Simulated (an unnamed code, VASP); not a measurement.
# Two plane-wave programs on Hf

File POSCAR:

```
Hf
1.0
    3.1967000000      0.0000000000      0.0000000000
   -1.5983500000      2.7684234083      0.0000000000
    0.0000000000      0.0000000000      5.0578000000
Hf
2
Direct
    0.3333333333      0.6666666667      0.2500000000
    0.6666666667      0.3333333333      0.7500000000
```

Contents of INCAR.step1:

```
PREC     = Accurate       # precision mode
ENCUT    = 600            # plane-wave cutoff, eV
ISMEAR   = -1             # smearing method
SIGMA    = 0.1            # smearing width, eV
LREAL    = F              # projectors in reciprocal space
LASPH    = T              # aspherical terms in the spheres
NELM     = 60             # most SCF steps
GGA      = PE             # functional
ALGO     = Normal         # electronic algorithm
EDIFF    = 1E-4           # SCF threshold, eV
LWAVE    = T              # write WAVECAR
LCHARG   = F              # write CHGCAR
```

Contents of INCAR.step2:

```
PREC     = Accurate       # precision mode
ENCUT    = 600            # plane-wave cutoff, eV
EDIFF    = 1E-7           # SCF threshold, eV
ISMEAR   = -1             # smearing method
SIGMA    = 0.1            # smearing width, eV
LREAL    = F              # projectors in reciprocal space
LASPH    = T              # aspherical terms in the spheres
NELM     = 60             # most SCF steps
ALGO     = Normal         # electronic algorithm
ISIF     = 3              # what is computed and relaxed
LWAVE    = F              # write WAVECAR
LCHARG   = F              # write CHGCAR
METAGGA  = R2SCAN         # meta-GGA
LMIXTAU  = T            
IBRION   = 2              # ionic algorithm
NSW      = 100            # ionic steps
EDIFFG   = -0.002         # ionic threshold
ISTART   = 1
```

File KPOINTS:

```
Automatic mesh
0
Gamma
  18 18 10
```

Input for the unnamed code:

```yaml
crystal:
  lattice:
    - [3.19670000001, 0.0, 0.0]
    - [-1.59835, 2.76842340829, 0.0]
    - [0.0, 0.0, 5.0578]
  atoms:
    - { symbol: Hf, position: [0.333333333333, 0.666666666667, 0.25] }
    - { symbol: Hf, position: [0.666666666667, 0.333333333333, 0.75] }
kpoints:
  mp_grid: { grid: [18, 18, 10] }
scf:
  occupations: { method: fermi_dirac, width: 0.1 }
hamiltonian:
  xc: r2scan
  pseudopotentials: { kind: paw }
relax:
  f_tol: 0.002
  max_steps: 80
  cell: {}
output:
  forces: true
  stress: true
```

Alike in both runs: task relaxation of cell and atoms; functional r2SCAN; k mesh 18 × 18 × 10; occupations fermi-dirac, width 0.1 eV; no spin polarisation.

```csv
,VASP,unnamed code
version,VASP 6.6.1,unnamed code
potentials or method,"VASP PAW PBE potentials, release 64 (Hf_pv)","PAW with the unnamed code's default frozen-core files, scalar-relativistic"
plane-wave cutoff (eV),600,500
valence electrons in the cell,20,52
```

The unnamed code gave:

| Quantity | Value |
| --- | --- |
| relaxed volume (Å³/atom) | 22.36 |
| relaxed length of the cell vector where the two differ most in proportion (Å) | 5.048 |

Problem. What did VASP give for the same quantities?

Solution. Relaxed volume (Å³/atom): 22.24; relaxed length of the cell vector where the two differ most in proportion (Å): 5.036.

VASP's potentials were made for PBE, not for r2SCAN. VASP's potentials hold 20 valence electrons a cell and the unnamed code's 52, so a difference there can come from the potentials and not from the codes.

Neither program's run includes spin-orbit coupling.

Run times:

|  | unnamed code | VASP |
| --- | --- | --- |
| wall time | 50 s | not given |
| run on | 1 thread | 1 core |
| processor | Intel Xeon 6975P-C (Granite Rapids) | virtual AMD Turin |
| launch command | `dft run input.yaml --threads 1 --pin off --max-ram 3072MiB --backend cpu --events-out ev --progress --plain --runs-dir out` | `mpirun -np 1 vasp_std > vasp.out` |

Each time is that of a single run on a shared host, so it is rough. The unnamed code's time covers its whole relaxation, of 4 steps. The unnamed code was a development build. These times show the scale of the cost.
